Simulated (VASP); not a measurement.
# GaAs (F-43m) in VASP: a series of runs

GaAs is run at these levels: LDA; tasks: elastic constants, vibrations by perturbation theory.

Everything below comes from runs of VASP 6.6.1. Logs are shortened: lines on timing, memory, paths and dates and some standing lists are left out, and cuts for length are marked.

### 1 The cell of the first run

Symmetry: F-43m, No. 216, cubic system. Conventional cell: a = 5.458 Å, b = 5.458 Å, c = 5.458 Å, α = 90.00°, β = 90.00°, γ = 90.00°. Ga (site symmetry -43m) has 4 As at 2.36 Å within 3.1 Å. Within 3.1 Å of As (site symmetry -43m) lie 4 Ga at 2.36 Å.

### 2 Elastic constants, LDA

INCAR reads:

```
SYSTEM = GaAs
ALGO = Normal ; EDIFF = 1E-8
ENCUT = 600 ; IBRION = 6
ISIF = 3 ; ISMEAR = 0
LASPH = .True. ; LCHARG = .False.
LREAL = .False. ; LWAVE = .False.
NELM = 60 ; NFREE = 2
NSW = 1 ; POTIM = 0.015
PREC = Accurate ; SIGMA = 0.01
```

KPOINTS reads:

```
k-points
0
Gamma
  12 12 12
  0 0 0
```

POSCAR reads:

```
GaAs
1.0
    0.0000000000      2.7291895173      2.7291895173
    2.7291895173      0.0000000000      2.7291895173
    2.7291895173      2.7291895173      0.0000000000
Ga As
1 1
Direct
    0.0000000000      0.0000000000      0.0000000000
    0.7500000000      0.7500000000      0.7500000000
```

Potentials or basis: VASP PAW LDA potentials, release 64 (Ga_d, As).

The run is started by

```
cat potpaw_LDA.64/Ga_d/POTCAR potpaw_LDA.64/As/POTCAR > POTCAR
mpirun -np 1 vasp_std > vasp.out
```

OUTCAR:

```text
SYSTEM = GaAs
   EDIFF = 1E-8
   ENCUT = 600
   IBRION = 6
   ISIF = 3
   ISMEAR = 0
   LASPH = .True.
   LREAL = .False.
   NELM = 60
   NFREE = 2
   NSW = 1
   POTIM = 0.015
   PREC = Accurate

 ion  position               nearest neighbor table
   1  0.000  0.000  0.000-   2 2.36   2 2.36   2 2.36   2 2.36
   2  0.750  0.750  0.750-   1 2.36   1 2.36   1 2.36   1 2.36

  LATTYP: Found a face centered cubic cell.
 ALAT       =     5.4583790346

  Lattice vectors:

 A1 = (   0.0000000000,   2.7291895173,   2.7291895173)
 A2 = (   2.7291895173,   0.0000000000,   2.7291895173)
 A3 = (   2.7291895173,   2.7291895173,   0.0000000000)

Analysis of symmetry for initial positions (statically):
=====================================================================
 Subroutine PRICEL returns:
 Original cell was already a primitive cell.

 Routine SETGRP: Setting up the symmetry group for a
 face centered cubic supercell.

 Subroutine GETGRP returns: Found 24 space group operations
 (whereof 24 operations were pure point group operations)
 out of a pool of 48 trial point group operations.

The static configuration has the point symmetry T_d .

Analysis of symmetry for dynamics (positions and initial velocities):
=====================================================================
 Subroutine PRICEL returns:
 Original cell was already a primitive cell.

 Routine SETGRP: Setting up the symmetry group for a
 face centered cubic supercell.

 Subroutine GETGRP returns: Found 24 space group operations
 (whereof 24 operations were pure point group operations)
 out of a pool of 48 trial point group operations.

The dynamic configuration has the point symmetry T_d .

 Subroutine INISYM returns: Found 24 space group operations
 (whereof 24 operations are pure point group operations),
 and found     1 'primitive' translations

----------------------------------------------------------------------------------------

                                     Primitive cell

  volume of cell :      40.6566

  direct lattice vectors                    reciprocal lattice vectors
     0.000000000  2.729189517  2.729189517    -0.183204573  0.183204573  0.183204573
     2.729189517  0.000000000  2.729189517     0.183204573 -0.183204573  0.183204573
     2.729189517  2.729189517  0.000000000     0.183204573  0.183204573 -0.183204573

  length of vectors
     3.859656830  3.859656830  3.859656830     0.317319629  0.317319629  0.317319629

  position of ions in fractional coordinates (direct lattice)
     0.000000000  0.000000000  0.000000000
     0.750000000  0.750000000  0.750000000

  ion indices of the primitive-cell ions
   primitive index   ion index
                 1           1
                 2           2

----------------------------------------------------------------------------------------

 KPOINTS: k-points

Automatic generation of k-mesh.
 Grid dimensions read from file:
 generate k-points for:   12   12   12

 Generating k-lattice:

  Cartesian coordinates                     Fractional coordinates (reciprocal lattice)
    -0.015267048  0.015267048  0.015267048     0.083333333  0.000000000  0.000000000
     0.015267048 -0.015267048  0.015267048     0.000000000  0.083333333  0.000000000
[... 112 lines left out ...]
  Direction    XX          YY          ZZ          XY          YZ          ZX
  --------------------------------------------------------------------------------------
  -------------------------------------------------------------------------------------
  Total        1.8855866      1.8855866      1.8855866     -0.0000000      0.0000000      0.0000000
  in kB       74.3063592     74.3063592     74.3063592     -0.0000000      0.0000000      0.0000000
  external PRESSURE =      74.3063592 kB  Pullay stress =       0.0000000 kB
[... 89 lines left out ...]
  FREE ENERGIE OF THE ION-ELECTRON SYSTEM (eV)
  ---------------------------------------------------
  free  energy   TOTEN  =        -9.5337362834 eV

  energy  without entropy=       -9.5337362834  energy(sigma->0) =       -9.53373628

[... ionic steps 4 to 14 ...]

--------------------------------------- Ionic step       15  -------------------------------------------

 number of electron      18.0000001 magnetization

------------------------ aborting loop because EDIFF is reached ----------------------------------------
[... 67 lines left out ...]
--------------------------------------- Ionic step       17  -------------------------------------------

 number of electron      18.0000002 magnetization

 Free energy of the ion-electron system (eV)
  ---------------------------------------------------
  ext. energy  EPLUGINS =         0.00000000
  ---------------------------------------------------
  free energy    TOTEN  =        -9.56500947 eV

  energy without entropy =       -9.56500947  energy(sigma->0) =       -9.56500947

 E-fermi :   4.9951     XC(G=0): -10.3860

 val. band max:        4.9173779361   @ k =   0.0000   0.0000   0.0000
 cond. band min:       5.9929393880   @ k =   0.0000   0.4167   0.4167
 fundamental gap:      1.0755614519
 Fermi energy:         4.9951161612

 k-point     1 :       0.0000    0.0000    0.0000
  band No.  band energies     occupation
      1     -10.2945      2.00000
      2     -10.2919      2.00000
      3     -10.2885      2.00000
      4     -10.1840      2.00000
      5     -10.1840      2.00000
      6      -8.7065      2.00000
      7       4.8187      2.00000
      8       4.8691      2.00000
      9       4.9174      2.00000
     10       6.0208      0.00000
     11       8.5260      0.00000
     12       8.5584      0.00000
     13       8.5931      0.00000
[... 354 lines left out ...]
  band No.  band energies     occupation
      1     -10.4132      2.00000
      2     -10.2612      2.00000
      3     -10.2550      2.00000
      4     -10.1857      2.00000
      5     -10.1800      2.00000
      6      -6.3821      2.00000
      7      -2.1960      2.00000
      8       1.6402      2.00000
      9       3.1685      2.00000
     10       7.3378      0.00000
     11       9.4580      0.00000
     12      10.4709      0.00000
     13      13.1966      0.00000

 [... further k-points ...]

------------------------ aborting loop because EDIFF is reached ----------------------------------------

  FORCE on cell =-STRESS in cart. coord.  units (eV):
  Direction    XX          YY          ZZ          XY          YZ          ZX
  --------------------------------------------------------------------------------------
  -------------------------------------------------------------------------------------
  Total        1.8849639      1.8885271      1.8885271      0.0000000     -0.1675835      0.0000000
  in kB       74.2818218     74.4222361     74.4222361      0.0000000     -6.6040547      0.0000000
  external PRESSURE =      74.3754313 kB  Pullay stress =       0.0000000 kB
[... 17 lines left out ...]
  FREE ENERGIE OF THE ION-ELECTRON SYSTEM (eV)
  ---------------------------------------------------
  free  energy   TOTEN  =        -9.5650094731 eV

  energy  without entropy=       -9.5650094731  energy(sigma->0) =       -9.56500947

 INTERNAL STRAIN TENSORS FROM STRAINED CELLS
 ============================================

 INTERNAL STRAIN TENSOR FOR ION    1 for displacements in x,y,z  (eV/Angst):
          X           Y           Z          XY          YZ          ZX
  --------------------------------------------------------------------------------
  x     0.00000     0.00000    -0.00000    -0.00000   -11.18636     0.00000
  y     0.00000    -0.00000    -0.00000    -0.00000     0.00000   -11.18663
  z     0.00000     0.00000    -0.00000   -11.18555     0.00000    -0.00000

 INTERNAL STRAIN TENSORS FROM DISPLACED ATOMS
 ============================================

 INTERNAL STRAIN TENSOR FOR ION    1 for displacements in x,y,z  (eV/Angst):
          X           Y           Z          XY          YZ          ZX
  --------------------------------------------------------------------------------
  x    -0.00000    -0.00000    -0.00000     0.00000   -11.18004     0.00000
  y     0.00000     0.00000     0.00000     0.00000     0.00000   -11.18004
  z    -0.00000    -0.00000    -0.00000   -11.18004     0.00000     0.00000

 INTERNAL STRAIN TENSOR FOR ION    2 for displacements in x,y,z  (eV/Angst):
          X           Y           Z          XY          YZ          ZX
  --------------------------------------------------------------------------------
  x     0.00000    -0.00000    -0.00000     0.00000    11.16804     0.00000
  y     0.00000     0.00000     0.00000     0.00000     0.00000    11.16804
  z     0.00000     0.00000     0.00000    11.16804     0.00000     0.00000

 Eigenvectors and eigenvalues of the dynamical matrix
 ----------------------------------------------------

   1 f  =    8.911609 THz    55.993293 2PiTHz  297.259294 cm-1    36.855439 meV
             X         Y         Z           dx          dy          dz
      0.000000  0.000000  0.000000     0.000000    0.719667    0.000000
      4.093784  4.093784  4.093784     0.000000   -0.694320    0.000000
[... 21 lines left out ...]
   6 f/i=    0.000458 THz     0.002876 2PiTHz    0.015269 cm-1     0.001893 meV
             X         Y         Z           dx          dy          dz
      0.000000  0.000000  0.000000     0.000000    0.000000   -0.694320
      4.093784  4.093784  4.093784     0.000000    0.000000   -0.719667

--------------------------------------------------------------------------------------------------------

 ELASTIC MODULI CONTR FROM IONIC RELAXATION (kBar)
 Direction    XX          YY          ZZ          XY          YZ          ZX
 --------------------------------------------------------------------------------
 XX          -0.0000      0.0000     -0.0000     -0.0000     -0.0000     -0.0000
 YY           0.0000     -0.0000     -0.0000     -0.0000      0.0000      0.0000
 ZZ          -0.0000     -0.0000     -0.0000     -0.0000      0.0000     -0.0000
 XY          -0.0000     -0.0000     -0.0000   -419.2811      0.0000      0.0000
 YZ          -0.0000      0.0000      0.0000      0.0000   -419.2811      0.0000
 ZX          -0.0000      0.0000     -0.0000      0.0000      0.0000   -419.2811
 --------------------------------------------------------------------------------

 TOTAL ELASTIC MODULI (kBar)
 Direction    XX          YY          ZZ          XY          YZ          ZX
 --------------------------------------------------------------------------------
 XX        1417.2535    783.4667    783.4667      0.0000     -0.0000      0.0000
 YY         783.4667   1417.2535    783.4667     -0.0000      0.0000      0.0000
 ZZ         783.4667    783.4667   1417.2535      0.0000      0.0000     -0.0000
 XY           0.0000     -0.0000      0.0000    635.7061      0.0000      0.0000
 YZ          -0.0000      0.0000      0.0000      0.0000    635.7061      0.0000
 ZX           0.0000      0.0000     -0.0000      0.0000      0.0000    635.7061
 --------------------------------------------------------------------------------
```

Wall time 25 min (1 thread of Intel Xeon Platinum 8259CL at 2.50GHz (Skylake/Cascade Lake), shared host); peak memory 0.62 GiB.

Results:

| Property | Result |
| --- | --- |
| Elastic constants C11, C12, C44 | 149, 86, 64 GPa |
| Voigt bulk modulus | 107 GPa |
| Highest phonon frequency at Γ, LO-TO splitting left out | 297 cm⁻¹ |

Phonon frequencies in cm⁻¹ (negative: imaginary):
| q point | frequencies |
| --- | --- |
| (0.000, 0.000, 0.000) | 0 0 0 297 297 297 |

Elastic tensor in Voigt notation (GPa, in the Cartesian axes of the cell as first typed):
```
149  86  86   0   0   0
 86 149  86   0   0   0
 86  86 149   0   0   0
  0   0   0  64   0   0
  0   0   0   0  64   0
  0   0   0   0   0  64
```

Clamped-ion elastic tensor (GPa):
```
149  86  86   0   0   0
 86 149  86   0   0   0
 86  86 149   0   0   0
  0   0   0 105   0   0
  0   0   0   0 105   0
  0   0   0   0   0 105
```

Note on the elastic constants: the cell is under a pressure of 7.4 GPa, the mean of the first three numbers on OUTCAR's first "in kB" line. By the convention of its IBRION = 6 tables, VASP leaves the pressure out of the nine constants of the upper-left block (C11, C12, …, C33). The slopes of stress against strain, which give the moduli and decide stability, include it. So 7.4 GPa was added to those nine, and the others, such as C44, are unchanged. That makes C11 149 GPa in place of 142, and the Voigt bulk modulus 107 GPa in place of 99. The table in the OUTCAR excerpt is as VASP printed it.

Caveat: the cell is under stress, which shifts elastic constants.

[end of part 1 of 2]
